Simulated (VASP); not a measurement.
# MgO in VASP: further runs, part 2 of 2

VASP 6.6.1.

## 3. Single point, PBEsol, non-collinear spin, zero start, spin-orbit coupling

INCAR

```
  PREC = Accurate
  ENCUT = 600
  EDIFF = 1E-6
  ISMEAR = 0
  SIGMA = 0.05
  LREAL = F
  LASPH = T
  NELM = 200
  ALGO = Normal
  ISIF = 2
  LWAVE = F
  LCHARG = F
  MAGMOM = 0 0 0 0 0 0 0 0 0 0 0 0
  LORBIT = 11
  LSORBIT = T
  GGA_COMPAT = F
  LORBMOM = T
  GGA = PS
  NBANDS = 30
```

KPOINTS

```
Automatic mesh
0
Gamma
  9 9 6
```

POSCAR

```
MgO
1.0
    3.3034677759      0.0000000000      0.0000000000
   -1.6517338880      2.8608870145      0.0000000000
    0.0000000000      0.0000000000      5.0193881071
Mg O
2 2
Direct
    0.3522085981      0.7044171963      0.0036583441
    0.6477914019      0.2955828037      0.5036583441
    0.3158227165      0.6316454330      0.4009416559
    0.6841772835      0.3683545670      0.9009416559
```

Potentials or basis: VASP PAW PBE potentials, release 64 (Mg, O).

Launch:

```bash
> cat potpaw_PBE.64/Mg/POTCAR potpaw_PBE.64/O/POTCAR > POTCAR
> mpirun -np 1 vasp_ncl > vasp.out
```

OUTCAR:

```text
PREC = Accurate
   ENCUT = 600
   EDIFF = 1E-6
   ISMEAR = 0
   LREAL = F
   LASPH = T
   NELM = 200
   ISIF = 2
   LORBIT = 11
   LSORBIT = T
   GGA = PS

 ion  position               nearest neighbor table
   1  0.352  0.704  0.004-   4 1.97   4 1.98   4 1.98   3 2.00   2 3.03   2 3.03   2 3.22   2 3.22
                             2 3.22   2 3.22
   2  0.648  0.296  0.504-   3 1.97   3 1.98   3 1.98   4 2.00   1 3.03   1 3.03   1 3.22   1 3.22
                             1 3.22   1 3.22
   3  0.316  0.632  0.401-   2 1.97   2 1.98   2 1.98   1 2.00
   4  0.684  0.368  0.901-   1 1.97   1 1.98   1 1.98   2 2.00

  LATTYP: Found a hexagonal cell.
 ALAT       =     3.3034677759
 C/A-ratio  =     1.5194300195

  Lattice vectors:

 A1 = (   3.3034677759,   0.0000000000,   0.0000000000)
 A2 = (  -1.6517338880,   2.8608870145,   0.0000000000)
 A3 = (   0.0000000000,   0.0000000000,   5.0193881071)

Analysis of symmetry for initial positions (statically):
=====================================================================
 Subroutine PRICEL returns:
 Original cell was already a primitive cell.

 Routine SETGRP: Setting up the symmetry group for a
 hexagonal supercell.

 Subroutine GETGRP returns: Found  4 space group operations
 (whereof  2 operations were pure point group operations)
 out of a pool of 24 trial point group operations.

The static configuration has the point symmetry C_1h.
 The point group associated with its full space group is C_2v.

Analysis of symmetry for dynamics (positions and initial velocities):
=====================================================================
 Subroutine PRICEL returns:
 Original cell was already a primitive cell.

 Routine SETGRP: Setting up the symmetry group for a
 hexagonal supercell.

 Subroutine GETGRP returns: Found  4 space group operations
 (whereof  2 operations were pure point group operations)
 out of a pool of 24 trial point group operations.

The dynamic configuration has the point symmetry C_1h.
 The point group associated with its full space group is C_2v.

[... 974 lines left out ...]
  1        -0.000  -0.000  -0.000
  2         0.000   0.000   0.000
  3         0.000   0.000   0.000
  4        -0.000   0.000  -0.000
 ----------------------------------------
           -0.000  -0.000  -0.000

 orbital moment (z)

 # of ion     p       d       tot
 ----------------------------------------
  1         0.000   0.000   0.000
  2         0.000   0.000   0.000
  3         0.000   0.000   0.000
  4        -0.000   0.000  -0.000
 ----------------------------------------
           -0.000   0.000  -0.000

 Spin-Orbit-Coupling matrix elements

 Ion:    1  E_soc:     -0.0000406
 l=   1
     0.0000000    -0.0000067    -0.0000071
    -0.0000067     0.0000000    -0.0000064
    -0.0000071    -0.0000064     0.0000000
 l=   2
     0.0000000    -0.0000000     0.0000000    -0.0000000    -0.0000000
    -0.0000000     0.0000000    -0.0000000     0.0000000    -0.0000000
     0.0000000    -0.0000000     0.0000000    -0.0000000     0.0000000
    -0.0000000     0.0000000    -0.0000000     0.0000000    -0.0000000
    -0.0000000    -0.0000000     0.0000000    -0.0000000     0.0000000
 l=   3
     0.0000000     0.0000000     0.0000000     0.0000000     0.0000000     0.0000000     0.0000000
     0.0000000     0.0000000     0.0000000     0.0000000     0.0000000     0.0000000     0.0000000
     0.0000000     0.0000000     0.0000000     0.0000000     0.0000000     0.0000000     0.0000000
     0.0000000     0.0000000     0.0000000     0.0000000     0.0000000     0.0000000     0.0000000
[... 49 lines left out ...]
 l=   2
     0.0000000     0.0000000     0.0000000     0.0000000     0.0000000
     0.0000000     0.0000000     0.0000000     0.0000000     0.0000000
     0.0000000     0.0000000     0.0000000     0.0000000     0.0000000
     0.0000000     0.0000000     0.0000000     0.0000000     0.0000000
     0.0000000     0.0000000     0.0000000     0.0000000     0.0000000
 l=   3
     0.0000000     0.0000000     0.0000000     0.0000000     0.0000000     0.0000000     0.0000000
     0.0000000     0.0000000     0.0000000     0.0000000     0.0000000     0.0000000     0.0000000
     0.0000000     0.0000000     0.0000000     0.0000000     0.0000000     0.0000000     0.0000000
     0.0000000     0.0000000     0.0000000     0.0000000     0.0000000     0.0000000     0.0000000
     0.0000000     0.0000000     0.0000000     0.0000000     0.0000000     0.0000000     0.0000000
     0.0000000     0.0000000     0.0000000     0.0000000     0.0000000     0.0000000     0.0000000
     0.0000000     0.0000000     0.0000000     0.0000000     0.0000000     0.0000000     0.0000000

 total charge

# of ion       s       p       d       tot
------------------------------------------
    1        0.167   0.189   0.079   0.435
    2        0.167   0.189   0.079   0.435
    3        1.537   3.528   0.000   5.065
    4        1.537   3.528   0.000   5.065
--------------------------------------------------
tot          3.409   7.434   0.159  11.001

 magnetization (x)

# of ion       s       p       d       tot
------------------------------------------
    1       -0.000   0.000   0.000   0.000
    2        0.000  -0.000  -0.000  -0.000
    3        0.000  -0.000   0.000  -0.000
    4       -0.000   0.000   0.000   0.000
--------------------------------------------------
tot          0.000  -0.000   0.000   0.000

 magnetization (y)

# of ion       s       p       d       tot
------------------------------------------
    1        0.000   0.000   0.000   0.000
    2        0.000   0.000   0.000   0.000
    3        0.000   0.000   0.000   0.000
    4        0.000   0.000   0.000   0.000
--------------------------------------------------
tot          0.000   0.000   0.000   0.000

 magnetization (z)

# of ion       s       p       d       tot
------------------------------------------
    1        0.000   0.000   0.000   0.000
    2        0.000   0.000   0.000   0.000
    3        0.000   0.000   0.000   0.000
    4        0.000   0.000   0.000   0.000
--------------------------------------------------
tot          0.000   0.000   0.000   0.000
```

OSZICAR:

```text
N       E                     dE             d eps       ncg     rms          rms(c)
DAV:   1     0.772276101204E+02    0.77228E+02   -0.79906E+03  9000   0.106E+03
DAV:   2    -0.221143730625E+02   -0.99342E+02   -0.93453E+02 11300   0.227E+02
DAV:   3    -0.283200844818E+02   -0.62057E+01   -0.61684E+01 11216   0.562E+01
DAV:   4    -0.283574361295E+02   -0.37352E-01   -0.37343E-01 10204   0.495E+00
DAV:   5    -0.283576212759E+02   -0.18515E-03   -0.18514E-03 10288   0.348E-01    0.109E+01
DAV:   6    -0.246032760365E+02    0.37543E+01   -0.11612E+01  9342   0.261E+01    0.385E+00
DAV:   7    -0.245262688651E+02    0.77007E-01   -0.18618E-01  9348   0.362E+00    0.215E+00
DAV:   8    -0.244964305538E+02    0.29838E-01   -0.94297E-02 10044   0.351E+00    0.477E-01
DAV:   9    -0.244942613947E+02    0.21692E-02   -0.33246E-03 10590   0.534E-01    0.170E-01
DAV:  10    -0.244945955487E+02   -0.33415E-03   -0.85070E-04  9576   0.219E-01    0.202E-02
DAV:  11    -0.244946022214E+02   -0.66727E-05   -0.65683E-06 11132   0.183E-02    0.141E-02
DAV:  12    -0.244946029130E+02   -0.69165E-06   -0.34589E-07  7530   0.486E-03
   1 F= -.24494603E+02 E0= -.24494603E+02  d E =-.411056E-18  mag=    -0.0000    -0.0000    -0.0000
```

stdout:

```text
POSCAR found type information on POSCAR MgO
 POSCAR found :  2 types and       4 ions
 scaLAPACK will be used
 -----------------------------------------------------------------------------
|                                                                             |
|                                                                             |
|     You enforced a specific xc type in the INCAR file but a different       |
|     I HOPE YOU KNOW WHAT YOU ARE DOING!                                     |
|                                                                             |
 -----------------------------------------------------------------------------

 LDA part: xc-table for (Slater+PW92), standard interpolation
 POSCAR, INCAR and KPOINTS ok, starting setup
 FFT: planning ... GRIDC
 FFT: planning ... GRID_SOFT
 FFT: planning ... GRID
 WAVECAR not read
 entering main loop
```

Wall time 7.5 min (1 thread of Oxide Virtual Turin-like, shared host); peak memory 0.52 GiB.

What came out:

```yaml
Free_energy: -24.4946 eV
Pressure: -0.7 GPa
Largest_force: 0.400 eV/Å
Net_moment: 0.00 μB per cell
Valence_electrons_inside_the_program's_atomic_spheres: Mg 0.43; O 5.07
```

Forces in eV/Å, atoms in the order of the input:
```
Mg   0.000 -0.394  0.067
Mg   0.000  0.394  0.067
O    0.000  0.195 -0.067
O    0.000 -0.195 -0.067
```

Moments on the atoms (μB; x, y, z):
```
Mg  0.00 0.00 0.00
Mg  0.00 0.00 0.00
O   0.00 0.00 0.00
O   0.00 0.00 0.00
```

Caveat: the PAW data sets were made with another functional, which shifts forces and pressure a little.
